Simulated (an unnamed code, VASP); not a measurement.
**One calculation of Ge, two programs**

INCAR

```
PREC = Accurate
ENCUT = 520
EDIFF = 1E-7
ISMEAR = -1
SIGMA = 0.05
LREAL = F
LASPH = T
NELM = 60
ALGO = Normal
ISIF = 2
LWAVE = F
LCHARG = F
GGA = CA
NBANDS = 21
```

Contents of KPOINTS:

```
regular mesh
0
Gamma
  9 9 9
```

Contents of POSCAR:

```
Ge
1.0
    0.0000000000      2.8147752533      2.8147752533
    2.8147752533      0.0000000000      2.8147752533
    2.8147752533      2.8147752533      0.0000000000
Ge
2
Direct
    0.5000000000      0.5000000000      0.5000000000
    0.7500000000      0.7500000000      0.7500000000
```

Input for the unnamed code:

```yaml
crystal:
  lattice:
    - [0.0, 2.8147752533, 2.8147752533]
    - [2.8147752533, 0.0, 2.8147752533]
    - [2.8147752533, 2.8147752533, 0.0]
  atoms:
    - { symbol: Ge, position: [0.5, 0.5, 0.5] }
    - { symbol: Ge, position: [0.75, 0.75, 0.75] }
hamiltonian:
  xc: lda
  pseudopotentials:
    kind: paw
    paw:
      Ge: "pseudopotentials/Ge.paw"
basis:
  ecutwfc: 420
  fft_grid_basis: typed
kpoints:
  mp_grid: { grid: [9, 9, 9], shift: [0, 0, 0] }
magnetization:
  spin_polarized: false
scf:
  occupations: { method: fermi_dirac, width: 0.05 }
  lower_state_search: "off"
output:
  stress: true
```

Alike in both runs: task single point; functional LDA; k mesh 9 × 9 × 9; occupations fermi-dirac, width 0.05 eV; no spin polarisation.

```csv
,VASP,unnamed code
version,VASP 6.6.1,unnamed code
potentials or method,"VASP PAW LDA potentials, release 64 (Ge_d), cutoff 520 eV","plane waves (420 eV) with PAW, scalar-relativistic"
valence electrons in the cell,28,28
```

```tsv
	VASP	unnamed code	unnamed code less VASP
pressure (GPa)	-0.1	-0.3	-0.19
```

LDA's correlation is that of Perdew and Zunger in VASP and of Perdew and Wang (1992) in the unnamed code.

Cost of the runs:

|  | unnamed code | VASP |
| --- | --- | --- |
| wall time | 0.98 s | not given |
| run on | 2 threads | 1 core |
| processor | Arm Neoverse V1 | Intel Xeon 8259CL |
| launch command | `dft run input.yaml --threads 2 --pin off --max-ram 5120MiB --backend cpu --events-out ev --progress --plain --runs-dir out` | `mpirun -np 1 vasp_std > vasp.out` |

Each run was timed once on a shared host, so it is rough. A time includes anything else that the run computed. The unnamed code was a development build. These times show the scale of the cost.
